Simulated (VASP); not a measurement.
# Zn (P6_3/mmc) in VASP: single point with PBEsol

Aim: the single point of Zn with PBEsol.

Everything below comes from runs of VASP 6.6.1. Logs are shortened: lines on timing, memory, paths and dates and some standing lists are left out, and cuts for length are marked.

### 1 The cell of the first run

The structure is hexagonal, space group P6_3/mmc (No. 194). The conventional cell has a = 2.683 Å, b = 2.683 Å, c = 4.482 Å, α = 90.00°, β = 90.00°, γ = 120.00°. Within 3.5 Å of Zn (site symmetry -6m2) lie 12 Zn at 2.68 to 2.72 Å.

### 2 Single point, PBEsol

Input file INCAR:

```
SYSTEM = Zn
ALGO = Normal
EDIFF = 1E-6
ENCUT = 500
GGA = PS
GGA_COMPAT = .False.
ISIF = 2
ISMEAR = -1
LASPH = .True.
LCHARG = .False.
LREAL = .False.
LWAVE = .False.
NBANDS = 19
NELM = 120
PREC = Accurate
SIGMA = 0.1
```

Input file KPOINTS:

```
k-points
0
Gamma
  11 11 5
  0 0 0
```

Input file POSCAR:

```
Zn
1.0
    2.6830090436      0.0000000000      0.0000000000
   -1.3415045218      2.3235539903      0.0000000000
    0.0000000000      0.0000000000      4.4824155871
Zn
2
Direct
    0.3333333333      0.6666666667      0.2500000000
    0.6666666667      0.3333333333      0.7500000000
```

Potentials or basis: VASP PAW PBE potentials, release 64 (Zn).

The run is started by

```sh
> cat potpaw_PBE.64/Zn/POTCAR > POTCAR
> mpirun -np 1 vasp_std > vasp.out
```

OUTCAR:

```text
SYSTEM = Zn
   EDIFF = 1E-6
   ENCUT = 500
   GGA = PS
   ISIF = 2
   ISMEAR = -1
   LASPH = .True.
   LREAL = .False.
   NELM = 120
   PREC = Accurate

 ion  position               nearest neighbor table
   1  0.333  0.667  0.250-   2 2.72   2 2.72   2 2.72   2 2.72   2 2.72   2 2.72
   2  0.667  0.333  0.750-   1 2.72   1 2.72   1 2.72   1 2.72   1 2.72   1 2.72

  LATTYP: Found a hexagonal cell.
 ALAT       =     2.6830090436
 C/A-ratio  =     1.6706673419

  Lattice vectors:

 A1 = (   2.6830090436,   0.0000000000,   0.0000000000)
 A2 = (  -1.3415045218,   2.3235539903,   0.0000000000)
 A3 = (   0.0000000000,   0.0000000000,   4.4824155871)

Analysis of symmetry for initial positions (statically):
=====================================================================
 Subroutine PRICEL returns:
 Original cell was already a primitive cell.

 Routine SETGRP: Setting up the symmetry group for a
 hexagonal supercell.

 Subroutine GETGRP returns: Found 24 space group operations
 (whereof 12 operations were pure point group operations)
 out of a pool of 24 trial point group operations.

The static configuration has the point symmetry D_3d.
 The point group associated with its full space group is D_6h.

Analysis of symmetry for dynamics (positions and initial velocities):
=====================================================================
 Subroutine PRICEL returns:
 Original cell was already a primitive cell.

 Routine SETGRP: Setting up the symmetry group for a
 hexagonal supercell.

 Subroutine GETGRP returns: Found 24 space group operations
 (whereof 12 operations were pure point group operations)
 out of a pool of 24 trial point group operations.

The dynamic configuration has the point symmetry D_3d.
 The point group associated with its full space group is D_6h.

 Subroutine INISYM returns: Found 24 space group operations
 (whereof 12 operations are pure point group operations),
 and found     1 'primitive' translations

----------------------------------------------------------------------------------------

                                     Primitive cell

  volume of cell :      27.9439

  direct lattice vectors                    reciprocal lattice vectors
     2.683009044  0.000000000  0.000000000     0.372715851  0.215187597  0.000000000
    -1.341504522  2.323553990  0.000000000     0.000000000  0.430375194  0.000000000
     0.000000000  0.000000000  4.482415587     0.000000000  0.000000000  0.223093995

  length of vectors
     2.683009044  2.683009044  4.482415587     0.430375194  0.430375194  0.223093995

  position of ions in fractional coordinates (direct lattice)
     0.333333333  0.666666667  0.250000000
     0.666666667  0.333333333  0.750000000

  ion indices of the primitive-cell ions
   primitive index   ion index
                 1           1
                 2           2

----------------------------------------------------------------------------------------

 KPOINTS: k-points

Automatic generation of k-mesh.
 Grid dimensions read from file:
 generate k-points for:   11   11    5

 Generating k-lattice:

  Cartesian coordinates                     Fractional coordinates (reciprocal lattice)
     0.033883259  0.019562509  0.000000000     0.090909091  0.000000000  0.000000000
     0.000000000  0.039125018  0.000000000     0.000000000  0.090909091  0.000000000
     0.000000000  0.000000000  0.044618799     0.000000000  0.000000000  0.200000000

  Length of vectors
     0.039125018  0.039125018  0.044618799

  Shift w.r.t. Gamma in fractional coordinates (k-lattice)
     0.000000000  0.000000000  0.000000000

 Subroutine IBZKPT returns following result:
 ===========================================

 Found     48 irreducible k-points:

 Following reciprocal coordinates:
            Coordinates               Weight
  0.000000  0.000000  0.000000      1.000000
  0.090909 -0.000000  0.000000      6.000000
  0.181818 -0.000000  0.000000      6.000000
  0.272727  0.000000  0.000000      6.000000
  0.363636  0.000000  0.000000      6.000000
  0.454545 -0.000000  0.000000      6.000000
[... 16 lines left out ...]
  0.090909  0.090909  0.200000     12.000000
  0.181818  0.090909  0.200000     24.000000
 [... further k-points ...]
   k-points           NKPTS =     48   k-points in BZ     NKDIM =     48   number of bands    NBANDS=     19
   number of dos      NEDOS =    301   number of ions     NIONS =      2
   total plane-waves  NPLWV =  14400
   dimension x,y,z NGX =    20 NGY =   20 NGZ =   36
   dimension x,y,z NGXF=    40 NGYF=   40 NGZF=   72
   ions per type =               2
   NGX,Y,Z   is equivalent  to a cutoff of  12.39, 12.39, 13.35 a.u.
   NGXF,Y,Z  is equivalent  to a cutoff of  24.78, 24.78, 26.70 a.u.
 SYSTEM =  Zn
   PREC   = accura    normal or accurate (medium, high low for compatibility)
   ISTART =      0    job   : 0-new  1-cont  2-samecut
   ICHARG =      2    charge: 1-file 2-atom 10-const
   ISPIN  =      1    spin polarized calculation?
   LNONCOLLINEAR =      F non collinear calculations
   LSORBIT =      F    spin-orbit coupling
   LASPH  =      T    aspherical Exc in radial PAW
   ENCUT  =  500.0 eV  36.75 Ry    6.06 a.u.   4.89  4.89  8.17*2*pi/ulx,y,z
   NELM   =    120;   NELMIN=  2; NELMDL= -5     # of ELM steps
   EDIFF  = 0.1E-05   stopping-criterion for ELM
   LREAL  =      F    real-space projection
   EDIFFG = 0.1E-04   stopping-criterion for IOM
   NSW    =      0    number of steps for IOM
   IBRION =     -1    ionic relax: 0-MD 1-quasi-New 2-CG
   NFREE  =      0    steps in history (QN), initial steepest desc. (CG)
   ISIF   =      2    stress and relaxation
   ISYM   =      2    0-nonsym 1-usesym 2-fastsym
   POTIM  = 0.5000    time-step for ionic-motion
   TEBEG  =    0.0;   TEEND  =   0.0 temperature during run
   PSTRESS=    0.0 pullay stress
   NELECT =      24.0000    total number of electrons
   NUPDOWN=      -1.0000    fix difference up-down
   EMIN   =  10.00;   EMAX   =-10.00  energy-range for DOS
   EFERMI =   0.00;   METHOD = LEGACY
   ISMEAR =    -1;   SIGMA  =   0.10  broadening in eV -4-tet -1-fermi 0-gaus
   EFERMI_NEDOS =   21; number of points for ismear=-14 and -15
   IALGO  =     38    algorithm
   IMIX   =      4    mixing-type and parameters
     AMIX     =   0.40;   BMIX     =  1.00
     AMIX_MAG =   1.60;   BMIX_MAG =  1.00
  volume/ion in A,a.u.               =      13.97        94.29
  Fermi-wavevector in a.u.,A,eV,Ry     =   1.556143  2.940684 32.947620  2.421582
  Thomas-Fermi vector in A             =   2.659982
   LORBIT       =      0    0 simple, 1 ext, 2 COOP (PROOUT), +10 PAW based schemes
   GGA     = PS    functional components
   LHFCALC =     F    Hartree Fock is set to
   AEXX    =    0.0000 exact exchange contribution
   IVDW    =     0    specifies the selected vdW correction
   LEPSILON=     F    determine dielectric tensor
   LRPA    =     F    only Hartree local field effects (RPA)
 non-spin polarized calculation
  energy-cutoff  :      500.00
  volume of cell :       27.94
 maximum number of plane-waves:       728
 NGX is ok and might be reduce to    20

 number of electron      24.0000005 magnetization

 Free energy of the ion-electron system (eV)
  ---------------------------------------------------
  ext. energy  EPLUGINS =         0.00000000
  ---------------------------------------------------
  free energy    TOTEN  =        -3.19192833 eV

  energy without entropy =       -3.17948673  energy(sigma->0) =       -3.18570753

 E-fermi :   3.7924     XC(G=0): -12.1661

 val. band max:        3.7610078891   @ k =   0.4545  -0.0000   0.4000
 cond. band min:       3.8373176544   @ k =   0.1818   0.1818   0.0000
 fundamental gap:      0.0763097653
 Fermi energy:         3.7923540481

 k-point     1 :       0.0000    0.0000    0.0000
  band No.  band energies     occupation
      1      -7.5340      2.00000
      2      -5.2310      2.00000
      3      -4.3650      2.00000
      4      -4.2714      2.00000
      5      -4.2713      2.00000
      6      -4.1768      2.00000
[... 11 lines left out ...]
     18      21.8399      0.00000
     19      22.0043      0.00000

 k-point     2 :       0.0909   -0.0000    0.0000
  band No.  band energies     occupation
      1      -7.2958      2.00000
      2      -5.1428      2.00000
      3      -4.3929      2.00000
      4      -4.2470      2.00000
      5      -4.2143      2.00000
      6      -4.1943      2.00000
[... 11 lines left out ...]
     18      23.4652      0.00000
     19      23.5414      0.00000

 k-point     3 :       0.1818   -0.0000    0.0000
  band No.  band energies     occupation
      1      -6.6092      2.00000
      2      -4.9517      2.00000
      3      -4.4486      2.00000
      4      -4.2671      2.00000
      5      -4.2422      2.00000
      6      -4.1009      2.00000
[... 11 lines left out ...]
     18      19.9234      0.00000
     19      23.2025      0.00000

 k-point     4 :       0.2727    0.0000    0.0000
  band No.  band energies     occupation
      1      -5.6529      2.00000
      2      -4.8884      2.00000
      3      -4.5336      2.00000
      4      -4.3528      2.00000
      5      -4.2678      2.00000
      6      -4.1679      2.00000
[... 11 lines left out ...]
     18      18.0960      0.00000
     19      21.6671      0.00000

 k-point     5 :       0.3636    0.0000    0.0000
  band No.  band energies     occupation
      1      -5.1004      2.00000
      2      -4.9651      2.00000
      3      -4.7589      2.00000
      4      -4.2377      2.00000
      5      -4.1812      2.00000
      6      -4.1405      2.00000
[... 11 lines left out ...]
     18      17.5033      0.00000
     19      20.4670      0.00000

 k-point     6 :       0.4545   -0.0000    0.0000
  band No.  band energies     occupation
      1      -5.0671      2.00000
      2      -4.9856      2.00000
      3      -4.8753      2.00000
      4      -4.2772      2.00000
      5      -4.1876      2.00000
      6      -4.1098      2.00000
[... 11 lines left out ...]
     18      17.2153      0.00000
     19      19.8388      0.00000

 k-point     7 :       0.0909    0.0909    0.0000
  band No.  band energies     occupation
      1      -6.8316      2.00000
      2      -4.9958      2.00000
      3      -4.4515      2.00000
      4      -4.2333      2.00000
      5      -4.1928      2.00000
      6      -4.1446      2.00000
[... 11 lines left out ...]
     18      21.8423      0.00000
     19      21.8427      0.00000

 k-point     8 :       0.1818    0.0909    0.0000
  band No.  band energies     occupation
      1      -5.9812      2.00000
      2      -4.8338      2.00000
      3      -4.5016      2.00000
      4      -4.4120      2.00000
      5      -4.2684      2.00000
      6      -4.1888      2.00000
[... 256 lines left out ...]
 k-point    20 :       0.2727    0.0000    0.2000
  band No.  band energies     occupation
      1      -5.4824      2.00000
      2      -4.8450      2.00000
      3      -4.5387      2.00000
      4      -4.4316      2.00000
      5      -4.2843      2.00000
      6      -4.1338      2.00000
[... 11 lines left out ...]
     18      18.4898      0.00000
     19      19.8970      0.00000

 k-point    21 :       0.3636    0.0000    0.2000
  band No.  band energies     occupation
      1      -5.1408      2.00000
      2      -4.9410      2.00000
      3      -4.6409      2.00000
      4      -4.4817      2.00000
      5      -4.1824      2.00000
      6      -4.1121      2.00000
[... 11 lines left out ...]
     18      17.6651      0.00000
     19      18.8040      0.00000

 k-point    22 :       0.4545   -0.0000    0.2000
  band No.  band energies     occupation
      1      -5.1313      2.00000
      2      -5.0260      2.00000
      3      -4.6957      2.00000
      4      -4.4938      2.00000
      5      -4.2143      2.00000
      6      -4.0295      2.00000
[... 11 lines left out ...]
     18      17.3827      0.00000
     19      18.2319      0.00000

 k-point    23 :       0.0909    0.0909    0.2000
  band No.  band energies     occupation
      1      -6.5407      2.00000
      2      -4.9687      2.00000
      3      -4.4335      2.00000
      4      -4.3149      2.00000
      5      -4.3113      2.00000
      6      -4.1579      2.00000
[... 11 lines left out ...]
     18      19.5974      0.00000
     19      21.8740      0.00000

 k-point    24 :       0.1818    0.0909    0.2000
  band No.  band energies     occupation
      1      -5.7448      2.00000
      2      -4.7849      2.00000
      3      -4.5134      2.00000
      4      -4.4328      2.00000
      5      -4.3390      2.00000
      6      -4.1564      2.00000
[... 11 lines left out ...]
     18      19.0090      0.00000
     19      21.2250      0.00000

 [... further k-points ...]
[... 5 lines left out ...]
  --------------------------------------------------------------------------------------
  -------------------------------------------------------------------------------------
  Total        0.0910771      0.0910771      0.0731221     -0.0000000     -0.0000000      0.0000000
  in kB        5.2219520      5.2219520      4.1924934     -0.0000000     -0.0000000      0.0000000
  external PRESSURE =       4.8787991 kB  Pullay stress =       0.0000000 kB

 VOLUME and BASIS-vectors are now :
 -----------------------------------------------------------------------------
  energy-cutoff  :      500.00
  volume of cell :       27.94
      direct lattice vectors                 reciprocal lattice vectors
     2.683009044  0.000000000  0.000000000     0.372715851  0.215187597  0.000000000
    -1.341504522  2.323553990  0.000000000     0.000000000  0.430375194  0.000000000
     0.000000000  0.000000000  4.482415587     0.000000000  0.000000000  0.223093995

 POSITION                                       TOTAL-FORCE (eV/Angst)
 -----------------------------------------------------------------------------------
     -0.00000      1.54904      1.12060         0.000000     -0.000000      0.000000
      1.34150      0.77452      3.36181        -0.000000      0.000000      0.000000
 -----------------------------------------------------------------------------------
    total drift:                               -0.000000      0.000000      0.000000

  FREE ENERGIE OF THE ION-ELECTRON SYSTEM (eV)
  ---------------------------------------------------
  free  energy   TOTEN  =        -3.1919283290 eV

  energy  without entropy=       -3.1794867341  energy(sigma->0) =       -3.18570753
```

Run time: 45 s. Hardware: 1 thread of Intel Xeon 8481C, shared host; peak memory 0.15 GiB.

Results:

| Property | Result |
| --- | --- |
| Free energy | -3.1919 eV |
| Pressure | 0.5 GPa |
| Band gap on the k mesh | zero (bands 12 and 13 overlap by 3.06 eV) |

Stress tensor (GPa, compression positive):
```
0.52 0.00 0.00
0.00 0.52 0.00
0.00 0.00 0.42
```

Levels at points of the mesh, in eV from the Fermi level:
| k point | band 9 | band 10 | band 11 | band 12 | band 13 | band 14 | band 15 | band 16 |
| --- | --- | --- | --- | --- | --- | --- | --- | --- |
| (0.00, 0.00, 0.00) | -7.78 | -7.39 | -7.39 | -3.71 | -1.84 | 16.08 | 16.08 | 17.99 |

Caveat: the PAW data sets were made with another functional, which shifts forces and pressure a little.

The gap in the log of VASP goes by the Fermi energy; the results here count the filled bands.